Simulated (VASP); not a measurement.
# RuAuCl4 (P-43m) in VASP: further runs

The runs below take RuAuCl4 through single point, relaxation of cell and atoms, with PBE.

Program: VASP 6.6.1. These are calculated values, not measurements. Logs are shortened: lines on timing, memory, paths and dates and some standing lists are left out, and cuts for length are marked.

## 1. The cell of the first run

It takes space group P-43m (No. 215, cubic). Conventional cell: a = 5.603 Å, b = 5.603 Å, c = 5.603 Å, α = 90.00°, β = 90.00°, γ = 90.00°. Ru (site symmetry -43m) has 4 Cl at 2.31 Å within 3.1 Å. Au (site symmetry -43m) has 4 Cl at 2.54 Å within 3.4 Å. Within 3.1 Å of Cl (site symmetry 3m) lie 1 Ru at 2.31 Å and 1 Au at 2.54 Å.

The cell was generated, and may not be a known phase.

## 2. Single point, PBE, collinear spin, ferromagnetic start

The input, INCAR:

```
SYSTEM = RuAuCl4
PREC     = Accurate       ! precision mode
ENCUT    = 520            ! plane-wave cutoff, eV
EDIFF    = 1E-6           ! SCF threshold, eV
ISMEAR   = 0              ! smearing method
SIGMA    = 0.15           ! smearing width, eV
LREAL    = .FALSE.        ! projectors in reciprocal space
LASPH    = .TRUE.         ! aspherical terms in the spheres
NELM     = 150            ! most SCF steps
ALGO     = Normal         ! electronic algorithm
ISIF     = 2              ! what is computed and relaxed
LWAVE    = .FALSE.        ! write WAVECAR
LCHARG   = .FALSE.        ! write CHGCAR
ISPIN    = 2              ! spin polarisation
MAGMOM   = 1 0 0 0 0 0    ! initial moments
LORBIT   = 11             ! projections on sites
LMAXMIX  = 4              ! l up to which the mixer works
GGA      = PE             ! functional
NBANDS   = 40             ! bands
```

The input, KPOINTS:

```
regular mesh
0
G
  2 2 2
  0 0 0
```

The input, POSCAR:

```
RuAuCl4
1.0
    5.6032121630      0.0000000000      0.0000000000
    0.0000000000      5.6032121630      0.0000000000
    0.0000000000      0.0000000000      5.6032121630
Ru Au Cl
1 1 4
Direct
    0.5000000000      0.5000000000      0.5000000000
    0.0000000000      0.0000000000      0.0000000000
    0.2618534364      0.2618534364      0.2618534364
    0.7381465636      0.7381465636      0.2618534364
    0.7381465636      0.2618534364      0.7381465636
    0.2618534364      0.7381465636      0.7381465636
```

Potentials or basis: VASP PAW PBE potentials, release 64 (Ru_pv, Au, Cl).

On the command line:

```
$ cat potpaw_PBE.64/Ru_pv/POTCAR potpaw_PBE.64/Au/POTCAR potpaw_PBE.64/Cl/POTCAR > POTCAR
$ mpirun -np 1 vasp_std > vasp.out
```

OUTCAR:

```text
SYSTEM = RuAuCl4
   PREC = Accurate
   ENCUT = 520
   EDIFF = 1E-6
   ISMEAR = 0
   LREAL = .FALSE.
   LASPH = .TRUE.
   NELM = 150
   ISIF = 2
   ISPIN = 2
   LORBIT = 11
   GGA = PE

 ion  position               nearest neighbor table
   1  0.500  0.500  0.500-   3 2.31   4 2.31   5 2.31   6 2.31
   2  0.000  0.000  0.000-   3 2.54   4 2.54   5 2.54   6 2.54
   3  0.262  0.262  0.262-   1 2.31   2 2.54
   4  0.738  0.738  0.262-   1 2.31   2 2.54
   5  0.738  0.262  0.738-   1 2.31   2 2.54
   6  0.262  0.738  0.738-   1 2.31   2 2.54

  LATTYP: Found a simple cubic cell.
 ALAT       =     5.6032121630

  Lattice vectors:

 A1 = (   5.6032121630,   0.0000000000,   0.0000000000)
 A2 = (   0.0000000000,   5.6032121630,   0.0000000000)
 A3 = (   0.0000000000,   0.0000000000,   5.6032121630)

Analysis of symmetry for initial positions (statically):
=====================================================================
 Subroutine PRICEL returns:
 Original cell was already a primitive cell.

 Routine SETGRP: Setting up the symmetry group for a
 simple cubic supercell.

 Subroutine GETGRP returns: Found 24 space group operations
 (whereof 24 operations were pure point group operations)
 out of a pool of 48 trial point group operations.

The static configuration has the point symmetry T_d .

Analysis of symmetry for dynamics (positions and initial velocities):
=====================================================================
 Subroutine PRICEL returns:
 Original cell was already a primitive cell.

 Routine SETGRP: Setting up the symmetry group for a
 simple cubic supercell.

 Subroutine GETGRP returns: Found 24 space group operations
 (whereof 24 operations were pure point group operations)
 out of a pool of 48 trial point group operations.

The dynamic configuration has the point symmetry T_d .

Analysis of structural, dynamic, and magnetic symmetry:
=====================================================================
 Subroutine PRICEL returns:
 Original cell was already a primitive cell.

 Routine SETGRP: Setting up the symmetry group for a
 simple cubic supercell.

 Subroutine GETGRP returns: Found 24 space group operations
 (whereof 24 operations were pure point group operations)
 out of a pool of 48 trial point group operations.

[... 117 lines left out ...]
   LRPA    =     F    only Hartree local field effects (RPA)
 spin polarized calculation
 Gauss-broadening in eV      SIGMA  =   0.15
  energy-cutoff  :      520.00
  volume of cell :      175.92
 maximum number of plane-waves:      4780
 NGX is ok and might be reduce to    42

 number of electron      52.9999996 magnetization       0.1409858

 Free energy of the ion-electron system (eV)
  ---------------------------------------------------
  ext. energy  EPLUGINS =         0.00000000
  ---------------------------------------------------
  free energy    TOTEN  =       -19.77482620 eV

  energy without entropy =      -19.72844460  energy(sigma->0) =      -19.75163540

 E-fermi :   1.3946     XC(G=0):  -8.0849

 val. band max:        1.2897329104   @ k =   0.5000   0.5000   0.0000
 cond. band min:       1.4224739744   @ k =   0.5000   0.5000   0.5000
 fundamental gap:      0.1327410640
 Fermi energy:         1.3945968214

 spin component 1

 k-point     1 :       0.0000    0.0000    0.0000
  band No.  band energies     occupation
      1     -41.3093      1.00000
      2     -41.3093      1.00000
      3     -41.3093      1.00000
      4     -14.1122      1.00000
      5     -13.7186      1.00000
      6     -13.7186      1.00000
[... 153 lines left out ...]
     37       9.6492      0.00000
     38      10.5784      0.00000
 Fermi energy:         1.3945968214

 spin component 2

 k-point     1 :       0.0000    0.0000    0.0000
  band No.  band energies     occupation
      1     -41.2347      1.00000
      2     -41.2347      1.00000
      3     -41.2347      1.00000
      4     -14.1036      1.00000
      5     -13.7098      1.00000
      6     -13.7098      1.00000
[... 153 lines left out ...]
     37       9.6517      0.00000
     38      10.5898      0.00000
 [bands above 38 left out]

------------------------ aborting loop because EDIFF is reached ----------------------------------------

  FORCE on cell =-STRESS in cart. coord.  units (eV):
  Direction    XX          YY          ZZ          XY          YZ          ZX
  --------------------------------------------------------------------------------------
  -------------------------------------------------------------------------------------
  Total       -1.9255150     -1.9255150     -1.9255150     -0.0000000      0.0000000     -0.0000000
  in kB      -17.5366358    -17.5366358    -17.5366358     -0.0000000      0.0000000     -0.0000000
  external PRESSURE =     -17.5366358 kB  Pullay stress =       0.0000000 kB

 VOLUME and BASIS-vectors are now :
 -----------------------------------------------------------------------------
  energy-cutoff  :      520.00
  volume of cell :      175.92
      direct lattice vectors                 reciprocal lattice vectors
     5.603212163  0.000000000  0.000000000     0.178469059  0.000000000  0.000000000
     0.000000000  5.603212163  0.000000000     0.000000000  0.178469059  0.000000000
     0.000000000  0.000000000  5.603212163     0.000000000  0.000000000  0.178469059

 POSITION                                       TOTAL-FORCE (eV/Angst)
 -----------------------------------------------------------------------------------
      2.80161      2.80161      2.80161        -0.000000      0.000000     -0.000000
      0.00000      0.00000      0.00000        -0.000000      0.000000      0.000000
      1.46722      1.46722      1.46722         0.427724      0.427724      0.427724
      4.13599      4.13599      1.46722        -0.427724     -0.427724      0.427724
      4.13599      1.46722      4.13599        -0.427724      0.427724     -0.427724
      1.46722      4.13599      4.13599         0.427724     -0.427724     -0.427724
 -----------------------------------------------------------------------------------
    total drift:                               -0.000000     -0.000000     -0.000000

  FREE ENERGIE OF THE ION-ELECTRON SYSTEM (eV)
  ---------------------------------------------------
  free  energy   TOTEN  =       -19.7748261976 eV

  energy  without entropy=      -19.7284445979  energy(sigma->0) =      -19.75163540

 total charge

# of ion       s       p       d       tot
------------------------------------------
    1        0.256   6.149   5.986  12.390
    2        0.473   0.166   8.873   9.512
    3        1.606   3.439   0.000   5.045
    4        1.606   3.439   0.000   5.045
    5        1.606   3.439   0.000   5.045
    6        1.606   3.439   0.000   5.045
--------------------------------------------------
tot          7.152  20.071  14.859  42.081

 magnetization (x)

# of ion       s       p       d       tot
------------------------------------------
    1        0.001   0.000   0.100   0.101
    2       -0.001  -0.000   0.001  -0.000
    3        0.000   0.007   0.000   0.007
    4        0.000   0.007   0.000   0.007
    5        0.000   0.007   0.000   0.007
    6        0.000   0.007   0.000   0.007
--------------------------------------------------
tot          0.000   0.028   0.101   0.129
```

Wall time 3.1 min (1 thread of Intel Xeon 8259CL, shared host); peak memory 0.33 GiB.

Results:

```
Free energy                                           : -19.7748 eV
Pressure                                              : -1.8 GPa
Largest force                                         : 0.741 eV/Å
Net moment                                            : 0.14 μB per cell
Site moments                                          : Ru +0.10; Au -0.00; Cl +0.01 μB
Valence electrons inside the program's atomic spheres : Ru 12.39; Au 9.51; Cl 5.04
```

Forces in eV/Å, atoms in the order of the input:
```
Ru   0.000  0.000  0.000
Au   0.000  0.000  0.000
Cl   0.428  0.428  0.428
Cl  -0.428 -0.428  0.428
Cl  -0.428  0.428 -0.428
Cl   0.428 -0.428 -0.428
```

Levels at points of the mesh, in eV from the Fermi level:
Spin up:
| k point | band 23 | band 24 | band 25 | band 26 | band 27 | band 28 | band 29 | band 30 |
| --- | --- | --- | --- | --- | --- | --- | --- | --- |
| (0.00, 0.00, 0.00) | -2.37 | -2.37 | -0.26 | -0.26 | 0.95 | 0.95 | 0.95 | 1.15 |
| (0.50, 0.00, 0.00) | -1.70 | -1.70 | -0.33 | -0.31 | -0.29 | 0.40 | 0.40 | 2.88 |
| (0.50, 0.50, 0.00) | -1.77 | -1.64 | -0.33 | -0.22 | -0.18 | 0.56 | 0.56 | 3.25 |
| (0.50, 0.50, 0.50) | -2.25 | -2.25 | 0.03 | 0.03 | 0.90 | 0.90 | 0.90 | 1.70 |
Spin down:
| k point | band 24 | band 25 | band 26 | band 27 | band 28 | band 29 |
| --- | --- | --- | --- | --- | --- | --- |
| (0.00, 0.00, 0.00) | -2.36 | -0.18 | -0.18 | 0.98 | 0.98 | 0.98 |
| (0.50, 0.00, 0.00) | -1.69 | -0.26 | -0.26 | -0.22 | 0.43 | 0.43 |
| (0.50, 0.50, 0.00) | -1.63 | -0.30 | -0.14 | -0.10 | 0.60 | 0.60 |
| (0.50, 0.50, 0.50) | -2.24 | 0.10 | 0.10 | 0.93 | 0.93 | 0.93 |

Caveat: the k points lie up to 0.56 Å⁻¹ apart; spin-orbit coupling is left out, which moves the levels of the heavy elements.

## 3. Relaxation of cell and atoms, PBE, collinear spin, ferromagnetic start

This run uses another cell than the first one, of 24.10 Å³/atom.

The input, INCAR:

```
SYSTEM = RuAuCl4
ALGO = Normal ; EDIFF = 1E-6
EDIFFG = -0.08 ; ENCUT = 600
GGA = PE ; IBRION = 2
ISIF = 3 ; ISMEAR = 0
ISPIN = 2 ; LASPH = .True.
LCHARG = .False. ; LMAXMIX = 4
LORBIT = 11 ; LREAL = .False.
LWAVE = .False. ; MAGMOM = 1 0 0 0 0 0
NELM = 150 ; NSW = 36
PREC = Accurate ; SIGMA = 0.15
```

The input, KPOINTS:

```
k-points
0
Gamma
  2 2 2
  0 0 0
```

The input, POSCAR:

```
RuAuCl4
1.0
    5.2486828400      0.0000000000      0.0000000000
    0.0000000000      5.2486828400      0.0000000000
    0.0000000000      0.0000000000      5.2486828400
Ru Au Cl
1 1 4
Direct
    0.5000000000      0.5000000000      0.5000000000
    0.0000000000      0.0000000000      0.0000000000
    0.1977762300      0.1977762300      0.1977762300
    0.8022237700      0.8022237700      0.1977762300
    0.8022237700      0.1977762300      0.8022237700
    0.1977762300      0.8022237700      0.8022237700
```

Potentials or basis: VASP PAW PBE potentials, release 64 (Ru_pv, Au, Cl).

On the command line:

```
$ cat potpaw_PBE.64/Ru_pv/POTCAR potpaw_PBE.64/Au/POTCAR potpaw_PBE.64/Cl/POTCAR > POTCAR
$ mpirun -np 1 vasp_std > vasp.out
```

Run time: 42 min. Hardware: 1 thread of Intel Xeon 8259CL, shared host; peak memory 0.36 GiB.

It converged, with:

```yaml
Free_energy: -19.8684 eV
Relaxed_volume: 28.67 Å³/atom
Relaxed_cell: a = 5.562 Å, b = 5.562 Å, c = 5.562 Å, α = 90.00°, β = 90.00°, γ = 90.00°
Space_group_after_relaxing_to_0.1_Å: P-43m (No. 215)
Energy_gained_by_relaxing: 3750.8 meV/atom
Ionic_steps: 16
Pressure_after_relaxing: 0.3 GPa
Largest_force_after_relaxing: 0.050 eV/Å
Net_moment: 0.00 μB per cell
Valence_electrons_inside_the_program's_atomic_spheres: Ru 12.53; Au 9.51; Cl 5.05
```

Forces in eV/Å, atoms in the order of the input:
```
Ru   0.000  0.000  0.000
Au   0.000  0.000  0.000
Cl  -0.029 -0.029 -0.029
Cl   0.029  0.029 -0.029
Cl   0.029 -0.029  0.029
Cl  -0.029  0.029  0.029
```

Step by step:
| step | energy change (eV) | largest force (eV/Å) | pressure (GPa) | volume (Å³) |
| --- | --- | --- | --- | --- |
| 1 | 0.0000 | 27.5960 | 67.26 | 144.59 |
| 2 | -20.2479 | 1.8227 | 1.58 | 476.45 |
| 3 | -20.4872 | 1.6280 | 1.10 | 470.95 |
| 4 | -20.5852 | 1.3153 | 0.87 | 461.81 |
| 5 | -20.8506 | 0.0058 | -0.35 | 413.72 |
| 6 | -21.1732 | 1.1848 | -4.57 | 256.05 |
| 7 | -21.9144 | 1.1665 | -4.82 | 195.05 |
| 8 | -21.5162 | 2.4179 | -0.14 | 168.56 |
| 9 | -21.9620 | 1.2187 | -4.45 | 190.68 |
| 10 | -21.9608 | 1.3351 | -4.02 | 186.29 |
| 11 | -21.9632 | 1.3075 | -4.12 | 187.19 |
| 12 | -22.4509 | 0.5745 | -0.45 | 170.48 |
| 13 | -22.4704 | 0.2956 | 0.79 | 166.81 |
| 14 | -22.4704 | 0.3284 | 0.65 | 167.20 |
| 15 | -22.4925 | 0.1733 | 0.46 | 169.08 |
| 16 | -22.5051 | 0.0498 | 0.29 | 172.04 |

Final structure:
```yaml
crystal:
  lattice:
    - [5.56177, 0.00000, 0.00000]
    - [0.00000, 5.56177, 0.00000]
    - [0.00000, 0.00000, 5.56177]
  atoms:
    - { symbol: Ru, position: [0.50000, 0.50000, 0.50000] }
    - { symbol: Au, position: [0.00000, 0.00000, 0.00000] }
    - { symbol: Cl, position: [0.26763, 0.26763, 0.26763] }
    - { symbol: Cl, position: [0.73237, 0.73237, 0.26763] }
    - { symbol: Cl, position: [0.73237, 0.26763, 0.73237] }
    - { symbol: Cl, position: [0.26763, 0.73237, 0.73237] }
```

Levels at points of the mesh, in eV from the Fermi level:
Spin up:
```tsv
k point	band 23	band 24	band 25	band 26	band 27	band 28	band 29	band 30
(0.00, 0.00, 0.00)	-2.46	-2.46	-0.26	-0.26	0.99	1.05	1.05	1.05
(0.50, 0.00, 0.00)	-1.83	-1.83	-0.32	-0.31	-0.30	0.49	0.49	2.74
(0.50, 0.50, 0.00)	-1.88	-1.79	-0.35	-0.20	-0.13	0.66	0.66	3.09
(0.50, 0.50, 0.50)	-2.34	-2.34	0.08	0.08	1.00	1.00	1.00	1.51
```
Spin down:
| k point | band 22 | band 23 | band 24 | band 25 | band 26 | band 27 | band 28 | band 29 | band 30 | band 31 |
| --- | --- | --- | --- | --- | --- | --- | --- | --- | --- | --- |
| (0.00, 0.00, 0.00) | -2.46 | -2.46 | -2.46 | -0.26 | -0.26 | 0.99 | 1.05 | 1.05 | 1.05 | 5.39 |
| (0.50, 0.00, 0.00) | -1.99 | -1.83 | -1.83 | -0.32 | -0.31 | -0.30 | 0.49 | 0.49 | 2.74 | 4.80 |
| (0.50, 0.50, 0.00) | -1.88 | -1.88 | -1.79 | -0.35 | -0.20 | -0.13 | 0.66 | 0.66 | 3.09 | 6.33 |
| (0.50, 0.50, 0.50) | -2.34 | -2.34 | -2.34 | 0.08 | 0.08 | 1.00 | 1.00 | 1.00 | 1.51 | 5.92 |

Caveat: the k points lie up to 0.56 Å⁻¹ apart in the final cell; the volume moved by over 15 % at a fixed basis, so the end points are rough; spin-orbit coupling is left out, which moves the levels of the heavy elements; the relaxation stopped at a loose force limit of 0.08 eV/Å, so its end isn't a converged minimum.

## 4. Single point, PBE, collinear spin, ferromagnetic start

This run uses another cell than the first one, of 28.61 Å³/atom.

The input, INCAR:

```
SYSTEM = RuAuCl4
ALGO = Normal
EDIFF = 1E-6
ENCUT = 520
GGA = PE
ISIF = 2
ISMEAR = 0
ISPIN = 2
LASPH = .TRUE.
LCHARG = .FALSE.
LMAXMIX = 4
LORBIT = 11
LREAL = .FALSE.
LWAVE = .FALSE.
MAGMOM = 0.42 0 0 0 0 0
NBANDS = 40
NELM = 150
PREC = Accurate
SIGMA = 0.1
```

The input, KPOINTS:

```
k-points
0
G
  6 6 6
  0 0 0
```

The input, POSCAR:

```
RuAuCl4
1.0
    5.5576673867      0.0000000000      0.0000000000
    0.0000000000      5.5576673867      0.0000000000
    0.0000000000      0.0000000000      5.5576673867
Ru Au Cl
1 1 4
Direct
    0.5000000000      0.5000000000      0.5000000000
    0.0000000000      0.0000000000      0.0000000000
    0.2661203832      0.2661203832      0.2661203832
    0.7338796168      0.7338796168      0.2661203832
    0.7338796168      0.2661203832      0.7338796168
    0.2661203832      0.7338796168      0.7338796168
```

On the command line:

```
$ cat potpaw_PBE.64/Ru_pv/POTCAR potpaw_PBE.64/Au/POTCAR potpaw_PBE.64/Cl/POTCAR > POTCAR
$ mpirun -np 1 vasp_std > vasp.out
```

It took 7.1 min on 1 thread of Intel Xeon 8259CL, shared host; peak memory 0.44 GiB.

Results (log left out):

```yaml
Free_energy: -19.8304 eV
Pressure: -0.1 GPa
Largest_force: 0.012 eV/Å
Net_moment: 0.68 μB per cell
Site_moments: Ru +0.47; Au +0.01; Cl +0.03 μB
Valence_electrons_inside_the_program's_atomic_spheres: Ru 12.50; Au 9.51; Cl 5.05
```

Forces on the atoms (eV/Å):
```
Ru   0.000  0.000  0.000
Au   0.000  0.000  0.000
Cl   0.007  0.007  0.007
Cl  -0.007 -0.007  0.007
Cl  -0.007  0.007 -0.007
Cl   0.007 -0.007 -0.007
```

Levels at points of the mesh, in eV from the Fermi level:
Spin up:
| k point | band 25 | band 26 | band 27 | band 28 | band 29 | band 30 |
| --- | --- | --- | --- | --- | --- | --- |
| (0.00, 0.00, 0.00) | -0.42 | -0.42 | 0.97 | 0.97 | 0.97 | 1.05 |
| (0.50, 0.00, 0.00) | -0.48 | -0.48 | -0.38 | 0.40 | 0.40 | 2.79 |
| (0.50, 0.50, 0.00) | -0.41 | -0.36 | -0.30 | 0.57 | 0.57 | 3.15 |
| (0.50, 0.50, 0.50) | -0.07 | -0.07 | 0.92 | 0.92 | 0.92 | 1.58 |
Spin down:
| k point | band 23 | band 24 | band 25 | band 26 | band 27 | band 28 | band 29 | band 30 |
| --- | --- | --- | --- | --- | --- | --- | --- | --- |
| (0.00, 0.00, 0.00) | -2.45 | -2.45 | -0.08 | -0.08 | 1.09 | 1.12 | 1.12 | 1.12 |
| (0.50, 0.00, 0.00) | -1.79 | -1.79 | -0.22 | -0.16 | -0.11 | 0.56 | 0.56 | 2.84 |
| (0.50, 0.50, 0.00) | -1.84 | -1.73 | -0.26 | -0.03 | 0.03 | 0.73 | 0.73 | 3.20 |
| (0.50, 0.50, 0.50) | -2.32 | -2.32 | 0.23 | 0.23 | 1.07 | 1.07 | 1.07 | 1.62 |

Caveat: a moment this small can come from the mesh or the smearing; spin-orbit coupling is left out, which moves the levels of the heavy elements.

## 5. The runs side by side

| task | cell | k mesh | cutoff (eV) | smearing | gap on the mesh (eV) | pressure (GPa) | moment (μB) | largest force (eV/Å) |
| --- | --- | --- | --- | --- | --- | --- | --- | --- |
| single point | a = 5.603 Å, 6 atoms, atomic positions A | 2 × 2 × 2 | 520 | gaussian 0.15 eV | none | -1.8 | 0.14 | 0.74 |
| relaxation of cell and atoms | relaxed from a = 5.249 Å, 6 atoms, atomic positions B | 2 × 2 × 2 | 600 | gaussian 0.15 eV | none | 0.3 | 0.00 | 0.05 |
| single point | a = 5.558 Å, 6 atoms, atomic positions C | 6 × 6 × 6 | 520 | gaussian 0.1 eV | none | -0.1 | 0.68 | 0.01 |

Alike in all rows: level PBE; potentials or basis VASP PAW PBE potentials, release 64 (Ru_pv, Au, Cl); spin collinear, ferromagnetic start.

Caveats: some runs use coarse meshes; spin-orbit coupling is left out, which moves the levels of the heavy elements; the volume moved by over 15 % at a fixed basis, so the end points are rough (at least some runs); the relaxation stopped at a loose force limit of 0.08 eV/Å, so its end isn't a converged minimum (at least some runs); a moment this small can come from the mesh or the smearing (at least some runs).

Total energies depend on the potentials used, so only differences within one code and one set of settings carry meaning.

The gap in the log of VASP goes by the Fermi energy; the results here count the filled bands.